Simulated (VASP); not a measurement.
Wanted: the native input for a VASP 6.6.1 run.

- Task: relaxation of cell and atoms
- Functional: PBE
- Potentials or basis: VASP PAW PBE potentials, release 64 (Pr_3, Al, F), 4f in core
- Cutoff: 600 eV
- k mesh: 6 × 6 × 2
- Occupations: gaussian, width 0.1 eV
- Spin: no spin polarisation
- Dipole correction: no
- Further INCAR settings: ALGO = Normal; EDIFF = 1e-07; IBRION = 2; EDIFFG = -0.04; NSW = 90; ISIF = 3

The structure of PrAlF lies in POSCAR:

```
PrAlF
1.0
    3.6592349200      0.0000000000      0.0000000000
    0.0000000000      3.6592349200      0.0000000000
    0.0000000000      0.0000000000      7.7469183000
Pr Al F
2 2 2
Direct
    0.0000000000      0.5000000000      0.6503000300
    0.5000000000      0.0000000000      0.3496999700
    0.0000000000      0.5000000000      0.0839000000
    0.5000000000      0.0000000000      0.9161000000
    0.0000000000      0.5000000000      0.3300000100
    0.5000000000      0.0000000000      0.6699999900
```

The cell was generated, and may not be a known phase.

One way to write it, as run:

INCAR

```
ALGO = Normal ; EDIFF = 1E-7
EDIFFG = -0.04 ; ENCUT = 600
GGA = PE ; GGA_COMPAT = False
IBRION = 2 ; ISIF = 3
ISMEAR = 0 ; LASPH = True
LCHARG = False ; LMAXMIX = 6
LREAL = False ; LWAVE = False
NELM = 200 ; NELMIN = 4
NSW = 90 ; PREC = Accurate
SIGMA = 0.1
```

KPOINTS

```
k-points
0
Gamma
  6 6 2
```

Potentials or basis: VASP PAW PBE potentials, release 64 (Pr_3, Al, F), 4f in core.

Command:

```bash
$ cat potpaw_PBE.64/Pr_3/POTCAR potpaw_PBE.64/Al/POTCAR potpaw_PBE.64/F/POTCAR > POTCAR
$ mpirun -np 1 vasp_std > vasp.out
```

It gave:

The relaxed volume is 18.82 Å³/atom, the relaxed cell is a = 3.442 Å, b = 3.442 Å, c = 9.529 Å, α = 90.00°, β = 90.00°, γ = 90.00° and the space group after relaxing (to 0.1 Å) is P4/nmm (No. 129). The energy gained by relaxing is 556.6 meV/atom, the ionic steps are 30 and the pressure after relaxing is 0.0 GPa. The largest force after relaxing is 0.039 eV/Å and the band gap on the k mesh is zero (bands 21 and 22 overlap by 1.27 eV).

Caveat: the k points lie up to 0.33 Å⁻¹ apart in the final cell, too coarse for converged energies and pressures of a metal; a cell axis changed by over 15 % at a fixed basis, so the end point is rough; spin-orbit coupling is left out, which moves the levels of the heavy elements; the 4f electrons are frozen in the core, so they carry no moment and show no levels; the run has no spin polarisation.

Run time: 31 min on 1 thread of Intel(R) Xeon(R) Platinum 8375C CPU @ 2.90GHz (Ice Lake), with other jobs on the host, peak memory 0.29 GiB.
